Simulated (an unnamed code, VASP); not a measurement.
## One calculation of MoP, two programs

```
Mo P
1.0
     3.22300    0.00000    0.00000
    -1.61150    2.79120    0.00000
     0.00000    0.00000    3.19100
Mo P
1 1
Cartesian
  0.0000 0.0000 0.0000
  0.0000 1.8608 1.5955
```

Alike in both runs: task relaxation of cell and atoms; functional r2SCAN; k mesh 18 × 18 × 16; occupations fermi-dirac, width 0.08 eV; no spin polarisation.

```csv
,VASP,unnamed code
version,VASP 6.6.1,unnamed code
potentials or method,"VASP PAW PBE potentials, release 64 (Mo_sv, P)","PAW with the unnamed code's default frozen-core files, scalar-relativistic"
plane-wave cutoff (eV),550,500
valence electrons in the cell,19,19
```

VASP gave:

```
relaxed volume (Å³/atom)                                                      : 14.44
relaxed length of the cell vector where the two differ most in proportion (Å) : 3.237
```

Question: What did the unnamed code give for the same quantities?

Answer: Relaxed volume (Å³/atom): 14.42; relaxed length of the cell vector where the two differ most in proportion (Å): 3.236.

VASP's potentials were made for PBE, not for r2SCAN.

Run times:

- unnamed code: 107 s of wall time on 1 thread of an Arm Neoverse V2, started by `dft run input.yaml --threads 1 --pin off --max-ram 2560MiB --backend cpu --events-out ev --progress --plain --runs-dir out`.

Each time is that of a single run on a host shared with other jobs, which can slow it. The unnamed code's time covers its whole relaxation, of 5 steps. The unnamed code was a development build. These times show the scale of the cost.
